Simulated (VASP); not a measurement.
# K (P-1) in VASP: further runs

Runs on K. Level: LDA. Tasks: single point.

Program: VASP 6.6.1. These are calculated values, not measurements. Logs are shortened: lines on timing, memory, paths and dates and some standing lists are left out, and cuts for length are marked.

**1. The cell of the first run**

The typed cell holds 1 atom: a = 10.288 Å, b = 9.828 Å, c = 4.346 Å, α = 90.81°, β = 90.41°, γ = 89.59°.

**2. Single point, LDA**

INCAR reads:

```
PREC = Accurate ; ENCUT = 520
EDIFF = 1E-7 ; ISMEAR = 0
SIGMA = 0.05 ; LREAL = F
LASPH = T ; NELM = 80
ALGO = Normal ; ISIF = 2
LWAVE = F ; LCHARG = F
GGA = CA ; NBANDS = 10
```

KPOINTS reads:

```
Automatic mesh
0
Gamma
  2 2 5
```

POSCAR reads:

```
K
1.0
   10.2879550000      0.0361590000     -0.0363070000
    0.0361590000      9.8271930000     -0.0701010000
   -0.0155770000     -0.0300770000      4.3461710000
K
1
Direct
    0.0034990000      0.0002900000      0.0018150000
```

Potentials or basis: VASP PAW LDA potentials, release 64 (K_sv).

On the command line:

```sh
$ cat potpaw_LDA.64/K_sv/POTCAR > POTCAR
$ mpirun -np 1 vasp_std > vasp.out
```

OUTCAR:

```text
PREC = Accurate
   ENCUT = 520
   EDIFF = 1E-7
   ISMEAR = 0
   LREAL = F
   LASPH = T
   NELM = 80
   ISIF = 2
   GGA = CA

 ion  position               nearest neighbor table
   1  0.003  0.000  0.002-

  LATTYP: Found a triclinic cell.
 ALAT       =    11.1970206887
 B/A-ratio  =     2.0307625956
 C/A-ratio  =     0.3881660225
 COS(alpha) =     0.0003791649
 COS(beta)  =     0.3947238203
 COS(gamma) =     0.8287277815

  Lattice vectors:

 A1 = (  10.3035320000,   0.0662360000,  -4.3824780000)
 A2 = (  20.5397510000,  -9.7548750000,  -0.0025130000)
 A3 = (   0.0155770000,   0.0300770000,  -4.3461710000)

Analysis of symmetry for initial positions (statically):
=====================================================================
 Subroutine PRICEL returns:
 Original cell was already a primitive cell.

 Routine SETGRP: Setting up the symmetry group for a
 triclinic supercell.

 Subroutine GETGRP returns: Found  2 space group operations
 (whereof  1 operations were pure point group operations)
 out of a pool of  2 trial point group operations.

The static configuration has the point symmetry C_1 .
 The point group associated with its full space group is S_2 .

Analysis of symmetry for dynamics (positions and initial velocities):
=====================================================================
 Subroutine PRICEL returns:
 Original cell was already a primitive cell.

 Routine SETGRP: Setting up the symmetry group for a
 triclinic supercell.

 Subroutine GETGRP returns: Found  2 space group operations
 (whereof  1 operations were pure point group operations)
 out of a pool of  2 trial point group operations.

The dynamic configuration has the point symmetry C_1 .
 The point group associated with its full space group is S_2 .

 Subroutine INISYM returns: Found  2 space group operations
 (whereof  1 operations are pure point group operations),
 and found     1 'primitive' translations

----------------------------------------------------------------------------------------

                                     Primitive cell

  volume of cell :     439.3725

  direct lattice vectors                    reciprocal lattice vectors
    10.287955000  0.036159000 -0.036307000     0.097203516 -0.000355191  0.000345927
     0.036159000  9.827193000 -0.070101000    -0.000355191  0.101764779  0.000702974
    -0.015577000 -0.030077000  4.346171000     0.000806289  0.001638435  0.230101816

  length of vectors
    10.288082608  9.827509546  4.346302984     0.097204781  0.101767827  0.230109062

  position of ions in fractional coordinates (direct lattice)
     0.003499000  0.000290000  0.001815000

  ion indices of the primitive-cell ions
   primitive index   ion index
                 1           1

----------------------------------------------------------------------------------------

 KPOINTS: Automatic mesh

Automatic generation of k-mesh.
 Grid dimensions read from file:
 generate k-points for:    2    2    5

 Generating k-lattice:

  Cartesian coordinates                     Fractional coordinates (reciprocal lattice)
     0.048601758 -0.000177596  0.000172963     0.500000000  0.000000000  0.000000000
    -0.000177596  0.050882389  0.000351487    -0.000000000  0.500000000 -0.000000000
     0.000161258  0.000327687  0.046020363     0.000000000  0.000000000  0.200000000

  Length of vectors
     0.048602390  0.050883913  0.046021812

  Shift w.r.t. Gamma in fractional coordinates (k-lattice)
     0.000000000  0.000000000  0.000000000

 Subroutine IBZKPT returns following result:
 ===========================================

 Found     12 irreducible k-points:

 Following reciprocal coordinates:
            Coordinates               Weight
  0.000000  0.000000  0.000000      1.000000
  0.500000 -0.000000 -0.000000      1.000000
 -0.000000  0.500000 -0.000000      1.000000
  0.500000  0.500000 -0.000000      1.000000
  0.000000 -0.000000  0.200000      2.000000
  0.500000  0.000000  0.200000      2.000000
  0.000000  0.500000  0.200000      2.000000
  0.500000  0.500000  0.200000      2.000000
  0.000000  0.000000  0.400000      2.000000
  0.500000 -0.000000  0.400000      2.000000
  0.000000  0.500000  0.400000      2.000000
  0.500000  0.500000  0.400000      2.000000
   k-points           NKPTS =     12   k-points in BZ     NKDIM =     12   number of bands    NBANDS=     10
   number of dos      NEDOS =    301   number of ions     NIONS =      1
   total plane-waves  NPLWV = 204800
   dimension x,y,z NGX =    80 NGY =   80 NGZ =   32
   dimension x,y,z NGXF=   160 NGYF=  160 NGZF=   64
   ions per type =               1
   NGX,Y,Z   is equivalent  to a cutoff of  12.93, 13.53, 12.24 a.u.
   NGXF,Y,Z  is equivalent  to a cutoff of  25.85, 27.07, 24.48 a.u.
 SYSTEM =  unknown system
   PREC   = accura    normal or accurate (medium, high low for compatibility)
   ISTART =      0    job   : 0-new  1-cont  2-samecut
   ICHARG =      2    charge: 1-file 2-atom 10-const
   ISPIN  =      1    spin polarized calculation?
   LNONCOLLINEAR =      F non collinear calculations
   LSORBIT =      F    spin-orbit coupling
   LASPH  =      T    aspherical Exc in radial PAW
   ENCUT  =  520.0 eV  38.22 Ry    6.18 a.u.  19.13 18.27  8.08*2*pi/ulx,y,z
   NELM   =     80;   NELMIN=  2; NELMDL= -5     # of ELM steps
   EDIFF  = 0.1E-06   stopping-criterion for ELM
   LREAL  =      F    real-space projection
   EDIFFG = 0.1E-05   stopping-criterion for IOM
   NSW    =      0    number of steps for IOM
   IBRION =     -1    ionic relax: 0-MD 1-quasi-New 2-CG
   NFREE  =      0    steps in history (QN), initial steepest desc. (CG)
   ISIF   =      2    stress and relaxation
   ISYM   =      2    0-nonsym 1-usesym 2-fastsym
   POTIM  = 0.5000    time-step for ionic-motion
   TEBEG  =    0.0;   TEEND  =   0.0 temperature during run
   PSTRESS=    0.0 pullay stress
   NELECT =       9.0000    total number of electrons
   NUPDOWN=      -1.0000    fix difference up-down
   EMIN   =  10.00;   EMAX   =-10.00  energy-range for DOS
   EFERMI =   0.00;   METHOD = LEGACY
   ISMEAR =     0;   SIGMA  =   0.05  broadening in eV -4-tet -1-fermi 0-gaus
   EFERMI_NEDOS =   21; number of points for ismear=-14 and -15
   IALGO  =     38    algorithm
   IMIX   =      4    mixing-type and parameters
     AMIX     =   0.40;   BMIX     =  1.00
     AMIX_MAG =   1.60;   BMIX_MAG =  1.00
  volume/ion in A,a.u.               =     439.37      2965.03
  Fermi-wavevector in a.u.,A,eV,Ry     =   0.447931  0.846467  2.729906  0.200642
  Thomas-Fermi vector in A             =   1.427117
   LORBIT       =      0    0 simple, 1 ext, 2 COOP (PROOUT), +10 PAW based schemes
   GGA     = CA    functional components
   LHFCALC =     F    Hartree Fock is set to
   AEXX    =    0.0000 exact exchange contribution
   IVDW    =     0    specifies the selected vdW correction
   LEPSILON=     F    determine dielectric tensor
   LRPA    =     F    only Hartree local field effects (RPA)
 non-spin polarized calculation
 Gauss-broadening in eV      SIGMA  =   0.05
  energy-cutoff  :      520.00
  volume of cell :      439.37
 maximum number of plane-waves:     11861
 NGX is ok and might be reduce to    80
   NGX = 39   NGY = 37   NGZ = 17

 number of electron       9.0000001 magnetization

 Free energy of the ion-electron system (eV)
  ---------------------------------------------------
  ext. energy  EPLUGINS =         0.00000000
  ---------------------------------------------------
  free energy    TOTEN  =        -0.57186465 eV

  energy without entropy =       -0.56464056  energy(sigma->0) =       -0.56825260

 E-fermi :  -2.3069     XC(G=0):  -2.1541

 val. band max:       -2.3294805706   @ k =   0.0000   0.5000   0.2000
 cond. band min:      -2.3016758657   @ k =   0.5000   0.5000   0.2000
 fundamental gap:      0.0278047049
 Fermi energy:        -2.3068584781

 k-point     1 :       0.0000    0.0000    0.0000
  band No.  band energies     occupation
      1     -34.4028      2.00000
      2     -18.1219      2.00000
      3     -18.1216      2.00000
      4     -18.0444      2.00000
      5      -2.7530      2.00000
      6      -0.7003      0.00000
      7      -0.6362      0.00000
      8      -0.2215      0.00000
      9       0.0222      0.00000
     10       0.6343      0.00000

 k-point     2 :       0.5000   -0.0000   -0.0000
  band No.  band energies     occupation
      1     -34.4028      2.00000
      2     -18.1219      2.00000
      3     -18.1216      2.00000
      4     -18.0444      2.00000
      5      -2.7256      2.00000
      6      -1.0603      0.00000
      7      -0.5938      0.00000
      8      -0.0316      0.00000
      9       0.4097      0.00000
     10       0.6836      0.00000

 k-point     3 :      -0.0000    0.5000   -0.0000
  band No.  band energies     occupation
      1     -34.4028      2.00000
      2     -18.1219      2.00000
      3     -18.1216      2.00000
      4     -18.0444      2.00000
      5      -2.7127      2.00000
      6      -1.0876      0.00000
      7      -0.6379      0.00000
      8      -0.0038      0.00000
      9       0.3305      0.00000
     10       0.7671      0.00000

 k-point     4 :       0.5000    0.5000   -0.0000
  band No.  band energies     occupation
      1     -34.4028      2.00000
      2     -18.1219      2.00000
      3     -18.1216      2.00000
      4     -18.0444      2.00000
      5      -2.6873      2.00000
      6      -1.0211      0.00000
      7      -0.9695      0.00000
      8      -0.0849      0.00000
      9       0.6701      0.00000
     10       0.8160      0.00000

 k-point     5 :       0.0000   -0.0000    0.2000
  band No.  band energies     occupation
      1     -34.4015      2.00000
      2     -18.1191      2.00000
      3     -18.1189      2.00000
      4     -18.0715      2.00000
      5      -2.3733      1.93988
      6      -0.4691      0.00000
      7      -0.4120      0.00000
      8       0.1241      0.00000
      9       0.3234      0.00000
     10       0.9040      0.00000

 k-point     6 :       0.5000    0.0000    0.2000
  band No.  band energies     occupation
      1     -34.4015      2.00000
      2     -18.1191      2.00000
      3     -18.1189      2.00000
      4     -18.0715      2.00000
      5      -2.3434      1.69893
      6      -0.7934      0.00000
      7      -0.3758      0.00000
      8       0.2925      0.00000
      9       0.6963      0.00000
     10       0.9182      0.00000

 k-point     7 :       0.0000    0.5000    0.2000
  band No.  band energies     occupation
      1     -34.4015      2.00000
      2     -18.1191      2.00000
      3     -18.1189      2.00000
      4     -18.0715      2.00000
      5      -2.3295      1.47773
      6      -0.8202      0.00000
      7      -0.4152      0.00000
      8       0.3182      0.00000
      9       0.6213      0.00000
     10       1.0091      0.00000

 k-point     8 :       0.5000    0.5000    0.2000
  band No.  band energies     occupation
      1     -34.4015      2.00000
      2     -18.1191      2.00000
      3     -18.1189      2.00000
      4     -18.0715      2.00000
      5      -2.3017      0.88346
      6      -0.7602      0.00000
      7      -0.7114      0.00000
      8       0.2229      0.00000
      9       0.8823      0.00000
     10       1.0659      0.00000

 k-point     9 :       0.0000    0.0000    0.4000
  band No.  band energies     occupation
      1     -34.3993      2.00000
      2     -18.1150      2.00000
      3     -18.1147      2.00000
      4     -18.1144      2.00000
      5      -1.3231      0.00000
      6       0.1065      0.00000
      7       0.1368      0.00000
      8       0.1442      0.00000
      9       1.1718      0.00000
     10       1.3229      0.00000

 k-point    10 :       0.5000   -0.0000    0.4000
  band No.  band energies     occupation
      1     -34.3993      2.00000
      2     -18.1150      2.00000
      3     -18.1147      2.00000
      4     -18.1144      2.00000
      5      -1.2888      0.00000
      6      -0.0794      0.00000
      7       0.1548      0.00000
      8       0.1804      0.00000
      9       1.1278      0.00000
     10       1.2969      0.00000

 k-point    11 :       0.0000    0.5000    0.4000
  band No.  band energies     occupation
      1     -34.3993      2.00000
      2     -18.1150      2.00000
      3     -18.1147      2.00000
      4     -18.1144      2.00000
      5      -1.2732      0.00000
      6      -0.1011      0.00000
      7       0.1327      0.00000
      8       0.1961      0.00000
      9       1.1197      0.00000
     10       1.3216      0.00000

 k-point    12 :       0.5000    0.5000    0.4000
  band No.  band energies     occupation
      1     -34.3993      2.00000
      2     -18.1150      2.00000
      3     -18.1147      2.00000
      4     -18.1144      2.00000
      5      -1.2411      0.00000
      6      -0.0660      0.00000
      7      -0.0318      0.00000
      8       0.2327      0.00000
      9       1.1092      0.00000
     10       1.1928      0.00000

------------------------ aborting loop because EDIFF is reached ----------------------------------------

  FORCE on cell =-STRESS in cart. coord.  units (eV):
  Direction    XX          YY          ZZ          XY          YZ          ZX
  --------------------------------------------------------------------------------------
  -------------------------------------------------------------------------------------
  Total       -0.0226180     -0.0375764     -0.3472508     -0.0001921      0.0023348      0.0012365
  in kB       -0.0824769     -0.1370230     -1.2662545     -0.0007004      0.0085139      0.0045090
  external PRESSURE =      -0.4952515 kB  Pullay stress =       0.0000000 kB

 VOLUME and BASIS-vectors are now :
 -----------------------------------------------------------------------------
  energy-cutoff  :      520.00
  volume of cell :      439.37
      direct lattice vectors                 reciprocal lattice vectors
    10.287955000  0.036159000 -0.036307000     0.097203516 -0.000355191  0.000345927
     0.036159000  9.827193000 -0.070101000    -0.000355191  0.101764779  0.000702974
    -0.015577000 -0.030077000  4.346171000     0.000806289  0.001638435  0.230101816

 POSITION                                       TOTAL-FORCE (eV/Angst)
 -----------------------------------------------------------------------------------
      0.03598      0.00292      0.00774        -0.000000     -0.000000      0.000000
 -----------------------------------------------------------------------------------
    total drift:                               -0.000002      0.000000     -0.000000

  FREE ENERGIE OF THE ION-ELECTRON SYSTEM (eV)
  ---------------------------------------------------
  free  energy   TOTEN  =        -0.5718646461 eV

  energy  without entropy=       -0.5646405627  energy(sigma->0) =       -0.56825260
```

Run time: 1.9 min. Hardware: 1 thread of AMD EPYC 7R13, shared host; peak memory 0.32 GiB.

What came out:

```yaml
Free_energy: -0.5719 eV
Pressure: 0.0 GPa
```

Levels at points of the mesh, in eV from the Fermi level:
```tsv
k point	band 3	band 4	band 5	band 6	band 7	band 8
(0.00, 0.00, 0.00)	-15.81	-15.74	-0.45	1.61	1.67	2.09
(0.50, 0.00, 0.00)	-15.81	-15.74	-0.42	1.25	1.71	2.28
(0.00, 0.50, 0.00)	-15.81	-15.74	-0.41	1.22	1.67	2.30
(0.50, 0.50, 0.00)	-15.81	-15.74	-0.38	1.29	1.34	2.22
```

**3. Single point, LDA**

INCAR reads:

```
ALGO = Normal
EDIFF = 1E-7
ENCUT = 520
ISIF = 2
ISMEAR = 0
LASPH = True
LCHARG = False
LREAL = False
LWAVE = False
NBANDS = 10
NELM = 60
PREC = Accurate
SIGMA = 0.05
```

KPOINTS reads:

```
k-points
0
Gamma
  2 2 5
```

POSCAR is that of step 2.

Potentials or basis: VASP PAW LDA potentials, release 64 (K_sv).

On the command line:

```sh
$ cat potpaw_LDA.64/K_sv/POTCAR > POTCAR
$ mpirun -np 1 vasp_std > vasp.out
```

OUTCAR:

```text
EDIFF = 1E-7
   ENCUT = 520
   ISIF = 2
   ISMEAR = 0
   LASPH = True
   LREAL = False
   NELM = 60
   PREC = Accurate

 ion  position               nearest neighbor table
   1  0.003  0.000  0.002-

  LATTYP: Found a triclinic cell.
 ALAT       =    11.1970206887
 B/A-ratio  =     2.0307625956
 C/A-ratio  =     0.3881660225
 COS(alpha) =     0.0003791649
 COS(beta)  =     0.3947238203
 COS(gamma) =     0.8287277815

  Lattice vectors:

[... 325 lines left out ...]
      8       0.2327      0.00000
      9       1.1092      0.00000
     10       1.1928      0.00000

------------------------ aborting loop because EDIFF is reached ----------------------------------------

  FORCE on cell =-STRESS in cart. coord.  units (eV):
  Direction    XX          YY          ZZ          XY          YZ          ZX
  --------------------------------------------------------------------------------------
  -------------------------------------------------------------------------------------
  Total       -0.0226180     -0.0375764     -0.3472508     -0.0001921      0.0023348      0.0012365
  in kB       -0.0824769     -0.1370230     -1.2662545     -0.0007004      0.0085139      0.0045090
  external PRESSURE =      -0.4952515 kB  Pullay stress =       0.0000000 kB

 VOLUME and BASIS-vectors are now :
 -----------------------------------------------------------------------------
  energy-cutoff  :      520.00
  volume of cell :      439.37
      direct lattice vectors                 reciprocal lattice vectors
    10.287955000  0.036159000 -0.036307000     0.097203516 -0.000355191  0.000345927
     0.036159000  9.827193000 -0.070101000    -0.000355191  0.101764779  0.000702974
    -0.015577000 -0.030077000  4.346171000     0.000806289  0.001638435  0.230101816

 POSITION                                       TOTAL-FORCE (eV/Angst)
 -----------------------------------------------------------------------------------
      0.03598      0.00292      0.00774        -0.000000     -0.000000      0.000000
 -----------------------------------------------------------------------------------
    total drift:                               -0.000002      0.000000     -0.000000

  FREE ENERGIE OF THE ION-ELECTRON SYSTEM (eV)
  ---------------------------------------------------
  free  energy   TOTEN  =        -0.5718646461 eV

  energy  without entropy=       -0.5646405627  energy(sigma->0) =       -0.56825260
```

OSZICAR:

```text
N       E                     dE             d eps       ncg     rms          rms(c)
DAV:   1     0.394863256817E+02    0.39486E+02   -0.26647E+03   312   0.521E+02
DAV:   2     0.216950585761E+01   -0.37317E+02   -0.37139E+02   262   0.131E+02
DAV:   3    -0.319471068453E+00   -0.24890E+01   -0.24860E+01   354   0.305E+01
DAV:   4    -0.570304196959E+00   -0.25083E+00   -0.24780E+00   388   0.627E+00
DAV:   5    -0.573194338350E+00   -0.28901E-02   -0.28760E-02   388   0.662E-01    0.794E-01
DAV:   6    -0.573107707332E+00    0.86631E-04   -0.14046E-03   300   0.212E-01    0.503E-01
DAV:   7    -0.571330286558E+00    0.17774E-02   -0.46526E-03   328   0.356E-01    0.749E-02
DAV:   8    -0.571185331605E+00    0.14495E-03   -0.67050E-04   366   0.110E-01    0.295E-02
DAV:   9    -0.571183364350E+00    0.19673E-05   -0.30840E-04   308   0.511E-02    0.240E-02
DAV:  10    -0.571378943571E+00   -0.19558E-03   -0.36998E-05   272   0.297E-02    0.133E-02
DAV:  11    -0.571722101245E+00   -0.34316E-03   -0.19288E-04   278   0.274E-02    0.513E-03
DAV:  12    -0.571773807834E+00   -0.51707E-04   -0.81666E-06   334   0.660E-03    0.386E-03
DAV:  13    -0.571854548021E+00   -0.80740E-04   -0.32750E-05   256   0.702E-03    0.191E-03
DAV:  14    -0.571862723138E+00   -0.81751E-05   -0.24099E-06   302   0.243E-03    0.175E-03
DAV:  15    -0.571864578483E+00   -0.18553E-05   -0.13971E-06   272   0.208E-03    0.394E-04
DAV:  16    -0.571864646146E+00   -0.67663E-07   -0.59916E-08   358   0.468E-04
   1 F= -.57186465E+00 E0= -.56825260E+00  d E =-.722408E-02
```

stdout:

```text
POSCAR found type information on POSCAR K
 POSCAR found :  1 types and       1 ions
 scaLAPACK will be used
 LDA part: xc-table for (Slater(with rela. corr.)+CA(PZ))
 , standard interpolation
 POSCAR, INCAR and KPOINTS ok, starting setup
 FFT: planning ... GRIDC
 FFT: planning ... GRID_SOFT
 FFT: planning ... GRID
 WAVECAR not read
 entering main loop
```

Run time: 1.8 min. Hardware: 1 thread of AMD EPYC 7R13, shared host; peak memory 0.32 GiB.

Results:

- Free energy: -0.5719 eV
- Pressure: 0.0 GPa

Stress tensor (GPa, compression positive):
```
-0.01  0.00  0.00
 0.00 -0.01  0.00
 0.00  0.00 -0.13
```

Levels at points of the mesh, in eV from the Fermi level:
```tsv
k point	band 2	band 3	band 4	band 5	band 6	band 7	band 8	band 9
(0.00, 0.00, 0.00)	-15.82	-15.81	-15.74	-0.45	1.61	1.67	2.09	2.33
(0.50, 0.00, 0.00)	-15.82	-15.81	-15.74	-0.42	1.25	1.71	2.28	2.72
(0.00, 0.50, 0.00)	-15.82	-15.81	-15.74	-0.41	1.22	1.67	2.30	2.64
(0.50, 0.50, 0.00)	-15.82	-15.81	-15.74	-0.38	1.29	1.34	2.22	2.98
```
